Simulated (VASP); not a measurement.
# LiIrClF5 (a cell with a defect) in VASP: further runs, part 2 of 2

VASP 6.6.1.

## Step 5: Molecular dynamics, LDA

INCAR

```
ALGO = Normal
EDIFF = 1E-5
ENCUT = 520
GGA = CA
IBRION = 0
ISIF = 2
ISMEAR = 1
ISYM = 0
LANGEVIN_GAMMA = 10 10 10 10
LASPH = T
LCHARG = T
LREAL = F
LWAVE = F
MDALGO = 3
NELM = 100
NELMIN = 4
NSW = 40
POTIM = 1.5
PREC = Accurate
RANDOM_SEED = 249926 0 0
SIGMA = 0.15
TEBEG = 1200.0
TEEND = 1200.0
```

KPOINTS

```
k-points
0
Gamma
  3 4 3
```

POSCAR

```
LiIrClF5
1.0
    2.6452650000      4.6999110000      0.0230110000
   -2.7200820000      4.7431060000      0.0217680000
   -2.6940280000      1.6186300000      4.8296860000
Li Ir F Cl
1 1 5 1
Direct
    0.5178680000      0.0027600000      0.5107050000
    0.0144320000      0.9699070000      0.0242080000
    0.2255250000      0.1604990000      0.7277880000
    0.6552630000      0.4319760000      0.8009360000
    0.7975200000      0.8261140000      0.2395800000
    0.3635410000      0.5068250000      0.2590750000
    0.0974140000      0.1882140000      0.2236300000
    0.8871030000      0.8399140000      0.7386530000
```

Potentials or basis: VASP PAW LDA potentials, release 64 (Li_sv, Ir, F, Cl).

The run is started by

```sh
$ cat potpaw_LDA.64/Li_sv/POTCAR potpaw_LDA.64/Ir/POTCAR potpaw_LDA.64/F/POTCAR potpaw_LDA.64/Cl/POTCAR > POTCAR
$ mpirun -np 1 vasp_std > vasp.out
```

OUTCAR:

```text
EDIFF = 1E-5
   ENCUT = 520
   GGA = CA
   IBRION = 0
   ISIF = 2
   ISMEAR = 1
   ISYM = 0
   LASPH = T
   LREAL = F
   NELM = 100
   NELMIN = 4
   NSW = 40
   POTIM = 1.5
   PREC = Accurate
   TEBEG = 1200.0

 ion  position               nearest neighbor table
   1  0.518  0.003  0.511-   8 1.91   6 2.06   3 2.09
   2  0.014  0.970  0.024-   5 1.86   6 1.93   4 1.94   3 2.18   7 2.20   8 2.31
   3  0.226  0.160  0.728-   1 2.09   2 2.18
   4  0.655  0.432  0.801-   2 1.94
   5  0.798  0.826  0.240-   2 1.86
   6  0.364  0.507  0.259-   2 1.93   1 2.06
   7  0.097  0.188  0.224-   2 2.20
   8  0.887  0.840  0.739-   1 1.91   2 2.31

IMPORTANT INFORMATION: All symmetrisations will be switched off!
NOSYMM: (Re-)initialisation of all symmetry stuff for point group C_1.

----------------------------------------------------------------------------------------

                                     Primitive cell

  volume of cell :     122.1643

  direct lattice vectors                    reciprocal lattice vectors
     2.645265000  4.699911000  0.023011000     0.187227237  0.107056659  0.068557314
    -2.720082000  4.743106000  0.021768000    -0.185503081  0.105086306 -0.138693560
    -2.694028000  1.618630000  4.829686000    -0.000055957 -0.000983708  0.207351267

  length of vectors
     5.393247615  5.467757718  5.762257960     0.226307914  0.254343131  0.207353608

  position of ions in fractional coordinates (direct lattice)
     0.517868000  0.002760000  0.510705000
     0.014432000  0.969907000  0.024208000
     0.225525000  0.160499000  0.727788000
     0.655263000  0.431976000  0.800936000
     0.797520000  0.826114000  0.239580000
     0.363541000  0.506825000  0.259075000
     0.097414000  0.188214000  0.223630000
     0.887103000  0.839914000  0.738653000

  ion indices of the primitive-cell ions
   primitive index   ion index
                 1           1
                 2           2
                 3           3
                 4           4
                 5           5
                 6           6
                 7           7
                 8           8

----------------------------------------------------------------------------------------

 KPOINTS: k-points

Automatic generation of k-mesh.
 Grid dimensions read from file:
 generate k-points for:    3    4    3

 Generating k-lattice:

  Cartesian coordinates                     Fractional coordinates (reciprocal lattice)
     0.062409079  0.035685553  0.022852438     0.333333333 -0.000000000 -0.000000000
    -0.046375770  0.026271577 -0.034673390     0.000000000  0.250000000  0.000000000
    -0.000018652 -0.000327903  0.069117089     0.000000000  0.000000000  0.333333333

  Length of vectors
     0.075435971  0.063585783  0.069117869

  Shift w.r.t. Gamma in fractional coordinates (k-lattice)
     0.000000000  0.000000000  0.000000000

 Subroutine IBZKPT returns following result:
 ===========================================

 Found     19 irreducible k-points:

 Following reciprocal coordinates:
            Coordinates               Weight
  0.000000  0.000000  0.000000      1.000000
  0.333333  0.000000 -0.000000      2.000000
  0.000000  0.250000  0.000000      2.000000
  0.333333  0.250000 -0.000000      2.000000
 -0.333333  0.250000  0.000000      2.000000
  0.000000  0.500000  0.000000      1.000000
[... 11 lines left out ...]
  0.333333 -0.250000  0.333333      2.000000
 -0.333333 -0.250000  0.333333      2.000000
   k-points           NKPTS =     19   k-points in BZ     NKDIM =     19   number of bands    NBANDS=     32
   number of dos      NEDOS =    301   number of ions     NIONS =      8
   total plane-waves  NPLWV =  80640
   dimension x,y,z NGX =    40 NGY =   42 NGZ =   48
   dimension x,y,z NGXF=    80 NGYF=   84 NGZF=   96
   ions per type =               1   1   5   1
   NGX,Y,Z   is equivalent  to a cutoff of  12.33, 12.77, 13.85 a.u.
   NGXF,Y,Z  is equivalent  to a cutoff of  24.66, 25.54, 27.70 a.u.
 SYSTEM =  unknown system
   PREC   = accura    normal or accurate (medium, high low for compatibility)
   ISTART =      0    job   : 0-new  1-cont  2-samecut
   ICHARG =      2    charge: 1-file 2-atom 10-const
   ISPIN  =      1    spin polarized calculation?
   LNONCOLLINEAR =      F non collinear calculations
   LSORBIT =      F    spin-orbit coupling
   LASPH  =      T    aspherical Exc in radial PAW
   ENCUT  =  520.0 eV  38.22 Ry    6.18 a.u.  10.03 10.17 10.71*2*pi/ulx,y,z
   NELM   =    100;   NELMIN=  4; NELMDL= -5     # of ELM steps
   EDIFF  = 0.1E-04   stopping-criterion for ELM
   LREAL  =      F    real-space projection
   EDIFFG = 0.1E-03   stopping-criterion for IOM
   NSW    =     40    number of steps for IOM
   IBRION =      0    ionic relax: 0-MD 1-quasi-New 2-CG
   NFREE  =      0    steps in history (QN), initial steepest desc. (CG)
   ISIF   =      2    stress and relaxation
   ISYM   =      0    0-nonsym 1-usesym 2-fastsym
   POTIM  = 1.5000    time-step for ionic-motion
   TEBEG  = 1200.0;   TEEND  =1200.0 temperature during run
   PSTRESS=    0.0 pullay stress
   NELECT =      54.0000    total number of electrons
   NUPDOWN=      -1.0000    fix difference up-down
   EMIN   =  10.00;   EMAX   =-10.00  energy-range for DOS
   EFERMI =   0.00;   METHOD = LEGACY
   ISMEAR =     1;   SIGMA  =   0.15  broadening in eV -4-tet -1-fermi 0-gaus
   EFERMI_NEDOS =   21; number of points for ismear=-14 and -15
   IALGO  =     38    algorithm
   IMIX   =      4    mixing-type and parameters
     AMIX     =   0.40;   BMIX     =  1.00
     AMIX_MAG =   1.60;   BMIX_MAG =  1.00
  volume/ion in A,a.u.               =      15.27       103.05
  Fermi-wavevector in a.u.,A,eV,Ry     =   1.247071  2.356623 21.159608  1.555187
  Thomas-Fermi vector in A             =   2.381220
   LORBIT       =      0    0 simple, 1 ext, 2 COOP (PROOUT), +10 PAW based schemes
   GGA     = CA    functional components
   LHFCALC =     F    Hartree Fock is set to
   AEXX    =    0.0000 exact exchange contribution
   IVDW    =     0    specifies the selected vdW correction
   LEPSILON=     F    determine dielectric tensor
   LRPA    =     F    only Hartree local field effects (RPA)
 molecular dynamics for ions
 non-spin polarized calculation
 Methfessel and Paxton  Order N= 1 SIGMA  =   0.15
  energy-cutoff  :      520.00
  volume of cell :      122.16
 maximum number of plane-waves:      3300
   NGX = 21   NGY = 21   NGZ = 21

--------------------------------------- Ionic step        1  -------------------------------------------

 number of electron      53.9999997 magnetization

 Free energy of the ion-electron system (eV)
  ---------------------------------------------------
  ext. energy  EPLUGINS =         0.00000000
  ---------------------------------------------------
  free energy    TOTEN  =       -36.90636623 eV

  energy without entropy =      -36.88051268  energy(sigma->0) =      -36.89774838

------------------------ aborting loop because EDIFF is reached ----------------------------------------

  FORCE on cell =-STRESS in cart. coord.  units (eV):
  Direction    XX          YY          ZZ          XY          YZ          ZX
  --------------------------------------------------------------------------------------
  -------------------------------------------------------------------------------------
  Total       -6.8535829     -8.5933931     -7.0774037      3.8766495      1.7537969      2.2633424
  in kB      -89.8843445   -112.7018553    -92.8197419     50.8420344     23.0009447     29.6836055
  external PRESSURE =     -98.4686472 kB  Pullay stress =       0.0000000 kB
[... 133 lines left out ...]
  ENERGY OF THE ELECTRON-ION-THERMOSTAT SYSTEM (eV)
  ---------------------------------------------------
% ion-electron   TOTEN  =       -37.026224  see above
  kinetic energy EKIN   =         1.595522
  kin. lattice  EKIN_LAT=         0.000000  (temperature 1542.93 K)
  nose potential ES     =         0.000000
  nose kinetic   EPS    =         0.000000
  ---------------------------------------------------
  total energy   ETOTAL =       -35.430702 eV

[... ionic steps 4 to 37 ...]

--------------------------------------- Ionic step       38  -------------------------------------------

 number of electron      54.0000000 magnetization

------------------------ aborting loop because EDIFF is reached ----------------------------------------
[... 99 lines left out ...]
--------------------------------------- Ionic step       40  -------------------------------------------

 number of electron      53.9999995 magnetization

 Free energy of the ion-electron system (eV)
  ---------------------------------------------------
  ext. energy  EPLUGINS =         0.00000000
  ---------------------------------------------------
  free energy    TOTEN  =       -37.58183998 eV

  energy without entropy =      -37.55963680  energy(sigma->0) =      -37.57443892

 E-fermi :  -1.0564     XC(G=0):  -9.3670

 val. band max:       -1.0766147409   @ k =  -0.0000  -0.2500   0.3333
 cond. band min:      -1.0540266539   @ k =   0.0000   0.5000   0.3333
 fundamental gap:      0.0225880870
 Fermi energy:        -1.0564085329

 k-point     1 :       0.0000    0.0000    0.0000
  band No.  band energies     occupation
      1     -43.2516      2.00000
      2     -23.3344      2.00000
      3     -22.8906      2.00000
      4     -22.7737      2.00000
      5     -22.5343      2.00000
      6     -21.8536      2.00000
[... 695 lines left out ...]
  ENERGY OF THE ELECTRON-ION-THERMOSTAT SYSTEM (eV)
  ---------------------------------------------------
% ion-electron   TOTEN  =       -37.581840  see above
  kinetic energy EKIN   =         1.141646
  kin. lattice  EKIN_LAT=         0.000000  (temperature 1104.01 K)
  nose potential ES     =         0.000000
  nose kinetic   EPS    =         0.000000
  ---------------------------------------------------
  total energy   ETOTAL =       -36.440194 eV
```

Wall time 20 min (1 thread of Intel Xeon 6975P-C (Granite Rapids), shared host); peak memory 0.38 GiB.

Caveat: the k points lie up to 0.47 Å⁻¹ apart; the cutoff is under 1.25 times the usual one of these potentials, so pressure, stress and relaxed cells hold a basis-set (Pulay) error; spin-orbit coupling is left out, which moves the levels of the heavy elements.
